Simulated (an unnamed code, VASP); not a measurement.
## TiC in VASP and in the unnamed code

```
Ti C
1.0
     0.00000    2.13039    2.13039
     2.13039    0.00000    2.13039
     2.13039    2.13039    0.00000
Ti C
1 1
Direct
  0.00000 0.00000 0.00000
  0.50000 0.50000 0.50000
```

Alike in both runs: functional LDA; k mesh 14 × 14 × 14; occupations gaussian, width 0.1 eV; no spin polarisation.

The unnamed code relaxed the structure, and its values are those at the end. VASP's run is a single point on that final structure, the one shown.

|  | VASP | unnamed code |
| --- | --- | --- |
| version | VASP 6.6.1 | unnamed code |
| potentials or method | VASP PAW LDA potentials, release 64 (Ti_sv, C), cutoff 520 eV | scalar-relativistic, plane waves, PAW |
| valence electrons in the cell | 16 | 16 |

The unnamed code gave:

```
gap on the k mesh at the Fermi level (eV) : none
pressure (GPa)                            : 0.0
```

Estimate VASP's values.

gap on the k mesh at the Fermi level (eV): none; pressure (GPa): 0.7.

LDA's correlation is that of Perdew and Zunger in VASP and of Perdew and Wang (1992) in the unnamed code. A gap of «none» marks a metal or a gap that the smearing closes.

Time and hardware:

|  | VASP | unnamed code |
| --- | --- | --- |
| wall time | not given | 1.1 s |
| run on | 1 core | 4 threads |
| processor | Intel Xeon 6975P-C (Granite Rapids) | Arm Neoverse V2 |
| launch command | `mpirun -np 1 vasp_std > vasp.out` | `dft run input.yaml --threads 4 --pin off --max-ram 10240MiB --backend cpu --events-out ev --progress --plain --runs-dir out` |

Each run was timed once on a host shared with other jobs, which can slow it. The unnamed code's time covers its whole relaxation, of 2 steps. The unnamed code was a development build. These times show the scale of the cost.
